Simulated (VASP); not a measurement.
## TiO2: single point with LDA

Crystal: TiO2.

```
Ti O
1.0
     5.29100    0.00000    0.00000
    -2.64550    4.58214    0.00000
     0.00000    0.00000    6.13300
Ti O
3 6
Direct
  0.45300 0.00000 0.33333
  0.00000 0.45300 0.66667
  0.54700 0.54700 0.00000
  0.40800 0.30300 0.21500
  0.69700 0.10500 0.54833
  0.89500 0.59200 0.88167
  0.30300 0.40800 0.78500
  0.10500 0.69700 0.45167
  0.59200 0.89500 0.11833
```

* Program: VASP 6.6.1
* Task: single point
* Functional: LDA
* Potentials or basis: VASP PAW LDA potentials, release 64 (Ti_sv, O)
* Cutoff: 600 eV
* k mesh: 3 × 3 × 2, shifted
* Occupations: gaussian, width 0.01 eV
* Spin: no spin polarisation

```yaml
Pressure: 0.7 GPa
Largest_force: 2.177 eV/Å
Band_gap_on_the_k_mesh: 3.94 eV (least direct gap 3.97 eV)
```

Forces in eV/Å, atoms in the order of the input:
```
Ti  -2.177  0.000  0.000
Ti   1.089 -1.885  0.000
Ti   1.089  1.885  0.000
O    0.531 -1.326  1.273
O    0.883  1.123  1.273
O   -1.415  0.203  1.274
O   -1.414 -0.204 -1.273
O    0.531  1.327 -1.273
O    0.883 -1.123 -1.274
```

Stress tensor (GPa, compression positive):
```
-0.89  0.00  0.00
 0.00 -0.89  0.00
 0.00  0.00  3.91
```

Levels at points of the mesh, in eV from the valence-band top:
```csv
k point,band 34,band 35,band 36,band 37,band 38,band 39
"(0.17, 0.17, 0.25)",-0.39,-0.25,-0.05,3.99,4.17,4.46
```

Wall time 9.5 min on 1 thread of Intel Xeon 8481C, with other jobs on the host, peak memory 0.33 GiB.

Caveat: a shifted mesh leaves out Γ, where band edges can lie; forces of over 1 eV/Å act on the atoms, so gaps and moduli don't describe the material at rest. As with any semilocal functional, this LDA gap is likely too small.
